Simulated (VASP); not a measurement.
Here is a VASP 6.6.1 calculation.

File INCAR:

```
SYSTEM = BiTeBr
PREC = Accurate
ENCUT = 400
EDIFF = 1E-6
ISMEAR = 0
SIGMA = 0.02
LREAL = .False.
LASPH = .True.
NELM = 120
ALGO = Normal
ISIF = 2
LWAVE = .False.
LCHARG = .False.
LDIPOL = .True.
IDIPOL = 3
DIPOL = 0.5 0.5 0.499
GGA = CA
NBANDS = 52
GGA_COMPAT = .False.
NELMDL = -8
```

KPOINTS

```
Automatic mesh
0
Gamma
  12 12 1
  0 0 0
```

POSCAR

```
BiTeBr
1.0
    4.2660000000      0.0000000000      0.0000000000
   -2.1330000000      3.6944643725      0.0000000000
    0.0000000000      0.0000000000     32.5740000000
Te Bi Br
3 3 3
Direct
    0.3333333333      0.6666666667      0.2425757164
    0.3333333333      0.6666666667      0.4441933256
    0.3333333333      0.6666666667      0.6457021086
    0.0000000000      0.0000000000      0.2969434251
    0.0000000000      0.0000000000      0.4984443432
    0.0000000000      0.0000000000      0.7000811763
    0.6666666667      0.3333333333      0.3532937406
    0.6666666667      0.3333333333      0.5548176272
    0.6666666667      0.3333333333      0.7565806975
```

Potentials or basis: VASP PAW LDA potentials, release 64 (Te, Bi_d, Br).

Command:

```bash
$ cat potpaw_LDA.64/Te/POTCAR potpaw_LDA.64/Bi_d/POTCAR potpaw_LDA.64/Br/POTCAR > POTCAR
$ mpirun -np 1 vasp_std > vasp.out
```

(1) What does it give for the largest force?

(2) Predict the band gap on the k mesh.

Answers

(1) 0.336 eV/Å.

(2) 0.26 eV (least direct gap 0.47 eV).

Caveat: spin-orbit coupling is left out, which moves the levels of the heavy elements.

Time and hardware: the LDA single point behind this (9 atoms in its input) took 5.3 min of wall time on one MPI rank of AMD EPYC 9R45 (Zen 5). The host was shared with other jobs, which can slow a run.
